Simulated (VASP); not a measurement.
# ZnO (wurtzite type) (P6_3mc) in VASP: a series of runs

The runs below take ZnO (wurtzite type) through relaxation of cell and atoms, single point, with LDA.

Program: VASP 6.6.1. These are calculated values, not measurements. Logs are shortened: lines on timing, memory, paths and dates and some standing lists are left out, and cuts for length are marked.

### 1 The cell of the first run

The structure is hexagonal, space group P6_3mc (No. 186). Conventional cell: a = 3.055 Å, b = 3.055 Å, c = 4.980 Å, α = 90.00°, β = 90.00°, γ = 120.00°. Zn (site symmetry 3m) has 4 O at 1.87 Å within 2.5 Å. Within 2.5 Å of O (site symmetry 3m) lie 4 Zn at 1.87 Å.

### 2 Relaxation of cell and atoms, LDA

INCAR reads:

```
PREC     = Accurate       # precision mode
ENCUT    = 600            # plane-wave cutoff, eV
EDIFF    = 1E-7           # SCF threshold, eV
ISMEAR   = -1             # smearing method
SIGMA    = 0.02           # smearing width, eV
LREAL    = F              # projectors in reciprocal space
LASPH    = T              # aspherical terms in the spheres
NELM     = 80             # most SCF steps
ALGO     = Normal         # electronic algorithm
ISIF     = 3              # what is computed and relaxed
LWAVE    = F              # write WAVECAR
LCHARG   = F              # write CHGCAR
IBRION   = 2              # ionic algorithm
NSW      = 60             # ionic steps
EDIFFG   = -0.005         # ionic threshold
```

KPOINTS reads:

```
Automatic mesh
0
Gamma
  12 12 7
```

POSCAR reads:

```
ZnO
1.0
    3.0550650385      0.0000000000      0.0000000000
   -1.5275325192      2.6457639335      0.0000000000
    0.0000000000      0.0000000000      4.9797560127
Zn O
2 2
Direct
    0.3333333333      0.6666666667      0.0000000000
    0.6666666667      0.3333333333      0.5000000000
    0.3333333333      0.6666666667      0.3760000000
    0.6666666667      0.3333333333      0.8760000000
```

Potentials or basis: VASP PAW LDA potentials, release 64 (Zn, O).

On the command line:

```sh
> cat potpaw_LDA.64/Zn/POTCAR potpaw_LDA.64/O/POTCAR > POTCAR
> mpirun -np 1 vasp_std > vasp.out
```

OUTCAR:

```text
PREC = Accurate
   ENCUT = 600
   EDIFF = 1E-7
   ISMEAR = -1
   LREAL = F
   LASPH = T
   NELM = 80
   ISIF = 3
   IBRION = 2
   NSW = 60
   EDIFFG = -0.005

 ion  position               nearest neighbor table
   1  0.333  0.667  0.000-   4 1.87   4 1.87   4 1.87   3 1.87
   2  0.667  0.333  0.500-   3 1.87   3 1.87   3 1.87   4 1.87
   3  0.333  0.667  0.376-   2 1.87   2 1.87   2 1.87   1 1.87
   4  0.667  0.333  0.876-   1 1.87   1 1.87   1 1.87   2 1.87

  LATTYP: Found a hexagonal cell.
 ALAT       =     3.0550650385
 C/A-ratio  =     1.6300000000

  Lattice vectors:

 A1 = (   3.0550650385,   0.0000000000,   0.0000000000)
 A2 = (  -1.5275325192,   2.6457639335,   0.0000000000)
 A3 = (   0.0000000000,   0.0000000000,   4.9797560127)

Analysis of symmetry for initial positions (statically):
=====================================================================
 Subroutine PRICEL returns:
 Original cell was already a primitive cell.

 Routine SETGRP: Setting up the symmetry group for a
 hexagonal supercell.

 Subroutine GETGRP returns: Found 12 space group operations
 (whereof  6 operations were pure point group operations)
 out of a pool of 24 trial point group operations.

The static configuration has the point symmetry C_3v.
 The point group associated with its full space group is C_6v.

Analysis of symmetry for dynamics (positions and initial velocities):
=====================================================================
 Subroutine PRICEL returns:
 Original cell was already a primitive cell.

 Routine SETGRP: Setting up the symmetry group for a
 hexagonal supercell.

 Subroutine GETGRP returns: Found 12 space group operations
 (whereof  6 operations were pure point group operations)
 out of a pool of 24 trial point group operations.

The dynamic configuration has the point symmetry C_3v.
 The point group associated with its full space group is C_6v.

 Subroutine INISYM returns: Found 12 space group operations
 (whereof  6 operations are pure point group operations),
 and found     1 'primitive' translations

----------------------------------------------------------------------------------------

                                     Primitive cell

  volume of cell :      40.2513

  direct lattice vectors                    reciprocal lattice vectors
     3.055065038  0.000000000  0.000000000     0.327325274  0.188981335  0.000000000
    -1.527532519  2.645763934  0.000000000     0.000000000  0.377962670  0.000000000
     0.000000000  0.000000000  4.979756013     0.000000000  0.000000000  0.200813051

  length of vectors
     3.055065038  3.055065038  4.979756013     0.377962670  0.377962670  0.200813051

  position of ions in fractional coordinates (direct lattice)
     0.333333333  0.666666667  0.000000000
     0.666666667  0.333333333  0.500000000
     0.333333333  0.666666667  0.376000000
     0.666666667  0.333333333  0.876000000

  ion indices of the primitive-cell ions
   primitive index   ion index
                 1           1
                 2           2
                 3           3
                 4           4

----------------------------------------------------------------------------------------

 KPOINTS: Automatic mesh

Automatic generation of k-mesh.
 Grid dimensions read from file:
 generate k-points for:   12   12    7

 Generating k-lattice:

  Cartesian coordinates                     Fractional coordinates (reciprocal lattice)
     0.027277106  0.015748445  0.000000000     0.083333333  0.000000000  0.000000000
     0.000000000  0.031496889  0.000000000     0.000000000  0.083333333  0.000000000
     0.000000000  0.000000000  0.028687579     0.000000000  0.000000000  0.142857143

  Length of vectors
     0.031496889  0.031496889  0.028687579

  Shift w.r.t. Gamma in fractional coordinates (k-lattice)
     0.000000000  0.000000000  0.000000000

 Subroutine IBZKPT returns following result:
 ===========================================

 Found     76 irreducible k-points:

 Following reciprocal coordinates:
            Coordinates               Weight
  0.000000  0.000000  0.000000      1.000000
  0.083333 -0.000000  0.000000      6.000000
  0.166667  0.000000  0.000000      6.000000
  0.250000  0.000000  0.000000      6.000000
  0.333333  0.000000  0.000000      6.000000
  0.416667 -0.000000  0.000000      6.000000
[... 16 lines left out ...]
  0.250000  0.000000  0.142857     12.000000
  0.333333  0.000000  0.142857     12.000000
 [... further k-points ...]
   k-points           NKPTS =     76   k-points in BZ     NKDIM =     76   number of bands    NBANDS=     22
   number of dos      NEDOS =    301   number of ions     NIONS =      4
   total plane-waves  NPLWV =  23040
   dimension x,y,z NGX =    24 NGY =   24 NGZ =   40
   dimension x,y,z NGXF=    48 NGYF=   48 NGZF=   80
   ions per type =               2   2
   NGX,Y,Z   is equivalent  to a cutoff of  13.06, 13.06, 13.35 a.u.
   NGXF,Y,Z  is equivalent  to a cutoff of  26.12, 26.12, 26.71 a.u.
 SYSTEM =  unknown system
   PREC   = accura    normal or accurate (medium, high low for compatibility)
   ISTART =      0    job   : 0-new  1-cont  2-samecut
   ICHARG =      2    charge: 1-file 2-atom 10-const
   ISPIN  =      1    spin polarized calculation?
   LNONCOLLINEAR =      F non collinear calculations
   LSORBIT =      F    spin-orbit coupling
   LASPH  =      T    aspherical Exc in radial PAW
   ENCUT  =  600.0 eV  44.10 Ry    6.64 a.u.   6.10  6.10  9.95*2*pi/ulx,y,z
   NELM   =     80;   NELMIN=  2; NELMDL= -5     # of ELM steps
   EDIFF  = 0.1E-06   stopping-criterion for ELM
   LREAL  =      F    real-space projection
   EDIFFG = -.5E-02   stopping-criterion for IOM
   NSW    =     60    number of steps for IOM
   IBRION =      2    ionic relax: 0-MD 1-quasi-New 2-CG
   NFREE  =      1    steps in history (QN), initial steepest desc. (CG)
   ISIF   =      3    stress and relaxation
   ISYM   =      2    0-nonsym 1-usesym 2-fastsym
   POTIM  = 0.5000    time-step for ionic-motion
   TEBEG  =    0.0;   TEEND  =   0.0 temperature during run
   PSTRESS=    0.0 pullay stress
   NELECT =      36.0000    total number of electrons
   NUPDOWN=      -1.0000    fix difference up-down
   EMIN   =  10.00;   EMAX   =-10.00  energy-range for DOS
   EFERMI =   0.00;   METHOD = LEGACY
   ISMEAR =    -1;   SIGMA  =   0.02  broadening in eV -4-tet -1-fermi 0-gaus
   EFERMI_NEDOS =   21; number of points for ismear=-14 and -15
   IALGO  =     38    algorithm
   IMIX   =      4    mixing-type and parameters
     AMIX     =   0.40;   BMIX     =  1.00
     AMIX_MAG =   1.60;   BMIX_MAG =  1.00
  volume/ion in A,a.u.               =      10.06        67.91
  Fermi-wavevector in a.u.,A,eV,Ry     =   1.577305  2.980675 33.849830  2.487892
  Thomas-Fermi vector in A             =   2.678008
   LORBIT       =      0    0 simple, 1 ext, 2 COOP (PROOUT), +10 PAW based schemes
   GGA     = CA    functional components
   LHFCALC =     F    Hartree Fock is set to
   AEXX    =    0.0000 exact exchange contribution
   IVDW    =     0    specifies the selected vdW correction
   LEPSILON=     F    determine dielectric tensor
   LRPA    =     F    only Hartree local field effects (RPA)
 conjugate gradient relaxation of ions
 non-spin polarized calculation
  energy-cutoff  :      600.00
  volume of cell :       40.25
 maximum number of plane-waves:      1364
   NGX = 13   NGY = 13   NGZ = 19

--------------------------------------- Ionic step        1  -------------------------------------------

 number of electron      36.0000045 magnetization

 Free energy of the ion-electron system (eV)
  ---------------------------------------------------
  ext. energy  EPLUGINS =         0.00000000
  ---------------------------------------------------
  free energy    TOTEN  =       -20.74843529 eV

  energy without entropy =      -20.74843529  energy(sigma->0) =      -20.74843529

------------------------ aborting loop because EDIFF is reached ----------------------------------------

  FORCE on cell =-STRESS in cart. coord.  units (eV):
  Direction    XX          YY          ZZ          XY          YZ          ZX
  --------------------------------------------------------------------------------------
  -------------------------------------------------------------------------------------
  Total        6.8028689      6.8028689      6.6418741      0.0000000      0.0000000      0.0000000
  in kB      270.7840410    270.7840410    264.3757435      0.0000000      0.0000000      0.0000000
  external PRESSURE =     268.6479419 kB  Pullay stress =       0.0000000 kB
[... 289 lines left out ...]
  energy  without entropy=      -21.1532935365  energy(sigma->0) =      -21.15329354

--------------------------------------- Ionic step        9  -------------------------------------------

 number of electron      35.9999993 magnetization

 Free energy of the ion-electron system (eV)
  ---------------------------------------------------
  ext. energy  EPLUGINS =         0.00000000
  ---------------------------------------------------
  free energy    TOTEN  =       -21.15339073 eV

  energy without entropy =      -21.15339073  energy(sigma->0) =      -21.15339073

 E-fermi :   1.6816     XC(G=0): -11.6827

 val. band max:        1.2724903385   @ k =   0.0000   0.0000   0.0000
 cond. band min:       2.0696246739   @ k =   0.0000   0.0000   0.0000
 fundamental gap:      0.7971343354
 Fermi energy:         1.6815886385

 k-point     1 :       0.0000    0.0000    0.0000
  band No.  band energies     occupation
      1     -16.8824      2.00000
      2     -16.0524      2.00000
      3      -4.7854      2.00000
      4      -4.7157      2.00000
      5      -4.7157      2.00000
      6      -4.6780      2.00000
[... 574 lines left out ...]
      6      -4.3228      2.00000
[... 14 lines left out ...]
     21       9.5118      0.00000
     22      10.1536      0.00000

 [... further k-points ...]

------------------------ aborting loop because EDIFF is reached ----------------------------------------

  FORCE on cell =-STRESS in cart. coord.  units (eV):
  Direction    XX          YY          ZZ          XY          YZ          ZX
  --------------------------------------------------------------------------------------
  -------------------------------------------------------------------------------------
  Total       -0.0127666     -0.0127666     -0.0135475     -0.0000000     -0.0000000      0.0000000
  in kB       -0.4477170     -0.4477170     -0.4751054     -0.0000000     -0.0000000      0.0000000
  external PRESSURE =      -0.4568464 kB  Pullay stress =       0.0000000 kB
[... 19 lines left out ...]
  FREE ENERGIE OF THE ION-ELECTRON SYSTEM (eV)
  ---------------------------------------------------
  free  energy   TOTEN  =       -21.1533907316 eV

  energy  without entropy=      -21.1533907316  energy(sigma->0) =      -21.15339073

 reached required accuracy - stopping structural energy minimisation
```

Run time: 9.2 min. Hardware: 1 thread of Intel Xeon 8259CL, shared host; peak memory 0.17 GiB.

What came out:

* Free energy: -21.1534 eV
* Relaxed volume: 11.42 Å³/atom
* Relaxed cell: a = 3.196 Å, b = 3.196 Å, c = 5.166 Å, α = 90.00°, β = 90.00°, γ = 120.00°
* Space group after relaxing (to 0.1 Å): P6_3mc (No. 186)
* Energy gained by relaxing: 101.2 meV/atom
* Ionic steps: 9
* Pressure after relaxing: 0.0 GPa
* Band gap on the k mesh: 0.80 eV

Step by step:
```
step  energy change (eV)  largest force (eV/Å)  pressure (GPa)  volume (Å³)
   1              0.0000                0.0260           26.86        40.25
   2             -0.1577                0.0502          -13.72        50.90
   3             -0.4042                0.0315           -0.31        45.73
   4             -0.4042                0.0308            0.14        45.61
   5             -0.4045                0.0227            0.19        45.62
   6             -0.4049                0.0010            0.17        45.62
   7             -0.4049                0.0111            0.17        45.63
   8             -0.4049                0.0145           -0.30        45.76
   9             -0.4050                0.0001           -0.05        45.69
```

Final structure:
```yaml
crystal:
  lattice:
    - [3.19569, 0.00000, 0.00000]
    - [-1.59785, 2.76755, 0.00000]
    - [0.00000, 0.00000, 5.16559]
  atoms:
    - { symbol: Zn, position: [0.33333, 0.66667, 0.99878] }
    - { symbol: Zn, position: [0.66667, 0.33333, 0.49878] }
    - { symbol: O, position: [0.33333, 0.66667, 0.37722] }
    - { symbol: O, position: [0.66667, 0.33333, 0.87722] }
```

Caveat: semilocal functionals underestimate gaps, and a narrow one can read as zero.

### 3 Single point, LDA

INCAR reads:

```
PREC = Accurate ; ENCUT = 520
EDIFF = 1E-7 ; ISMEAR = -1
SIGMA = 0.02 ; LREAL = False
LASPH = True ; NELM = 100
ALGO = Normal ; ISIF = 2
LWAVE = False ; LCHARG = False
GGA = CA ; NBANDS = 46
```

KPOINTS reads:

```
regular mesh
0
Gamma
  9 6 6
```

POSCAR reads:

```
ZnO
1.0
   -1.5932770047      2.7596367227      0.0000000000
    0.0000000000      0.0000000000      5.1530062734
    4.7798310141      2.7596367226      0.0000000000
Zn O
4 4
Direct
    0.5000000000      0.9988269150      0.1666666670
    0.0000000000      0.9988269150      0.6666666670
    0.0000000000      0.4988269150      0.3333333330
    0.5000000000      0.4988269150      0.8333333330
    0.5000000000      0.3771730850      0.1666666670
    0.0000000000      0.3771730850      0.6666666670
    0.0000000000      0.8771730850      0.3333333330
    0.5000000000      0.8771730850      0.8333333330
```

Potentials or basis: VASP PAW LDA potentials, release 64 (Zn, O).

On the command line:

```sh
> cat potpaw_LDA.64/Zn/POTCAR potpaw_LDA.64/O/POTCAR > POTCAR
> mpirun -np 1 vasp_std > vasp.out
```

It took 8.3 min on 1 thread of Intel Xeon 8259CL, shared host; peak memory 0.34 GiB.

Results (log left out):

| Quantity | Value |
| --- | --- |
| Free energy | -42.3135 eV |
| Pressure | 1.3 GPa |
| Band gap on the k mesh | 0.81 eV |

Levels at points of the mesh, in eV from the valence-band top:
```csv
k point,band 34,band 35,band 36,band 37,band 38,band 39
"(0.00, 0.00, 0.00)",-0.11,0.00,0.00,0.81,5.30,5.89
"(0.00, 0.50, 0.00)",-0.43,-0.43,-0.43,3.50,3.50,5.64
"(0.00, 0.00, 0.50)",-0.56,-0.42,-0.42,3.30,3.30,7.17
"(0.00, 0.50, 0.50)",-1.01,-1.01,-1.01,4.81,4.81,4.81
```
